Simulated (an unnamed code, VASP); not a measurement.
SiSn3O8: VASP beside the unnamed code

File INCAR:

```
PREC     = Accurate       # precision mode
ENCUT    = 600            # plane-wave cutoff, eV
EDIFF    = 1E-6           # SCF threshold, eV
ISMEAR   = 0              # smearing method
SIGMA    = 0.01           # smearing width, eV
LREAL    = False          # projectors in reciprocal space
LASPH    = True           # aspherical terms in the spheres
NELM     = 200            # most SCF steps
ALGO     = Normal         # electronic algorithm
ISIF     = 2              # what is computed and relaxed
LWAVE    = False          # write WAVECAR
LCHARG   = False          # write CHGCAR
LNONCOLLINEAR= True           # non-collinear magnetism
MAGMOM   = 0 0 0 0 0 0 0 0 0 0 0 0 0 0 0 0 0 0 0 0 0 0 0 0 0 0 0 0 0 0 0 0 0 0 0 0 # initial moments
LORBIT   = 11             # projections on sites
LSORBIT  = True           # spin-orbit coupling
GGA_COMPAT= False        
LORBMOM  = True         
GGA      = PE             # functional
NBANDS   = 116            # bands
KPAR     = 4
```

The input KPOINTS:

```
regular mesh
0
Gamma
  6 6 4
```

Contents of POSCAR:

```
SiSn3O8
1.0
    3.2571295997     -3.2646450893      0.0000000000
    3.2571295997      3.2646450893      0.0000000000
    0.0000000000      0.0000000000      6.1545524881
Sn O Si
3 8 1
Direct
    0.5000000000      0.5000000000      0.0000000000
    0.0000000000      0.0000000000      0.7390411470
    0.0000000000      0.0000000000      0.2609588530
    0.1923249028      0.1923249028      0.0000000000
    0.8076750972      0.8076750972      0.0000000000
    0.6836606102      0.3163393898      0.7223396000
    0.3163393898      0.6836606102      0.7223396000
    0.2185138673      0.2185138673      0.5000000000
    0.7814861327      0.7814861327      0.5000000000
    0.6836606102      0.3163393898      0.2776604000
    0.3163393898      0.6836606102      0.2776604000
    0.5000000000      0.5000000000      0.5000000000
```

Input for the unnamed code:

```yaml
crystal:
  lattice:
    - [3.2571295997, -3.2646450893, 0.0]
    - [3.2571295997, 3.2646450893, 0.0]
    - [0.0, 0.0, 6.1545524881]
  atoms:
    - { symbol: Sn, position: [0.5, 0.5, 0.0] }
    - { symbol: Sn, position: [0.0, 0.0, 0.739041147] }
    - { symbol: O, position: [0.1923249028, 0.1923249028, 0.0] }
    - { symbol: O, position: [0.8076750972, 0.8076750972, 0.0] }
    - { symbol: O, position: [0.6836606102, 0.3163393898, 0.7223396] }
    - { symbol: O, position: [0.3163393898, 0.6836606102, 0.7223396] }
    - { symbol: Si, position: [0.5, 0.5, 0.5] }
    - { symbol: Sn, position: [0.0, 0.0, 0.260958853] }
    - { symbol: O, position: [0.2185138673, 0.2185138673, 0.5] }
    - { symbol: O, position: [0.7814861327, 0.7814861327, 0.5] }
    - { symbol: O, position: [0.6836606102, 0.3163393898, 0.2776604] }
    - { symbol: O, position: [0.3163393898, 0.6836606102, 0.2776604] }
kpoints:
  mp_grid: { grid: [6, 6, 4] }
  band_path:
    path:
      - [0.0, 0.0, 0.0]
      - [-0.5, 0.5, 0.0]
      - [0.0, 0.0, 0.5]
      - [0.4988502825, 0.4988502825, 0.5]
      - [-0.4988502825, 0.5011497175, 0.5]
      - [0.0, 0.5, 0.0]
    npoints: 1
hamiltonian:
  xc: pbe
scf:
  occupations: { method: fixed }
  n_extra_bands: 14
magnetization:
  noncollinear: true
  spin_orbit: true
output:
  forces: true
  stress: true
  eigenvalues: true
```

Alike in both runs: task single point; functional PBE; k mesh 6 × 6 × 4; non-collinear spin, spin-orbit coupling.

```csv
,VASP,unnamed code
version,VASP 6.6.1,unnamed code
potentials or method,"VASP PAW PBE potentials, release 64 (Sn_d, O, Si)","plane waves, PAW"
plane-wave cutoff (eV),600,420
occupations,"gaussian, width 0.01 eV",fixed
valence electrons in the cell,94,94
```

|  | VASP | unnamed code | unnamed code less VASP |
| --- | --- | --- | --- |
| pressure (GPa) | 8.5 | 8.1 | -0.38 |
| rms of the force components (eV/Å) | 0.059 | 0.042 | -0.0169 |

How long it took:

- unnamed code: 18 s of wall time on 1 NVIDIA H100 GPU, with 2 threads of an AMD EPYC 7R13 (Zen 3).

Each run was timed once on a shared host, so it is rough. A time includes anything else that the run computed. The unnamed code was a development build.
